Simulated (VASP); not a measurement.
A run of VASP 6.6.1 is set up as follows.

Contents of INCAR:

```
SYSTEM = LaB6
  PREC = Accurate
  ENCUT = 500
  EDIFF = 1E-6
  ISMEAR = 1
  SIGMA = 0.025
  LREAL = .FALSE.
  LASPH = .TRUE.
  NELM = 200
  ALGO = Normal
  ISIF = 2
  LWAVE = .FALSE.
  LCHARG = .FALSE.
  GGA = PE
  NBANDS = 24
  GGA_COMPAT = .FALSE.
  LMAXMIX = 6
```

Contents of KPOINTS:

```
regular mesh
0
G
  8 8 8
  0 0 0
```

Contents of POSCAR:

```
LaB6
1.0
    4.1549734142      0.0000000000      0.0000000000
    0.0000000000      4.1549734142      0.0000000000
    0.0000000000      0.0000000000      4.1549734142
La B
1 6
Direct
    0.0000000000      0.0000000000      0.0000000000
    0.1998455931      0.5000000000      0.5000000000
    0.8001544069      0.5000000000      0.5000000000
    0.5000000000      0.5000000000      0.1998455931
    0.5000000000      0.5000000000      0.8001544069
    0.5000000000      0.1998455931      0.5000000000
    0.5000000000      0.8001544069      0.5000000000
```

Potentials or basis: VASP PAW PBE potentials, release 64 (La, B).

Launch:

```sh
$ cat potpaw_PBE.64/La/POTCAR potpaw_PBE.64/B/POTCAR > POTCAR
$ mpirun -np 1 vasp_std > vasp.out
```

Q: What does it give for the band gap on the k mesh?

A: Zero (an odd number of electrons rules out a gap without spin polarisation).

Q: Estimate the largest force.

A: 0.016 eV/Å.

Q: What does it give for the pressure?

A: -0.1 GPa.

Forces on the atoms (eV/Å):
```
La   0.000  0.000  0.000
B   -0.016  0.000  0.000
B    0.016  0.000  0.000
B    0.000  0.000 -0.016
B    0.000  0.000  0.016
B    0.000 -0.016  0.000
B    0.000  0.016  0.000
```

Caveat: spin-orbit coupling is left out, which moves the levels of the heavy elements; an odd number of electrons without spin polarisation forces a metal; a magnetic or distorted state may lie lower.

The PBE single point behind this (7 atoms in its input) needed 55 s of wall time on one MPI rank of Intel Xeon 8481C. The host was shared with other jobs.
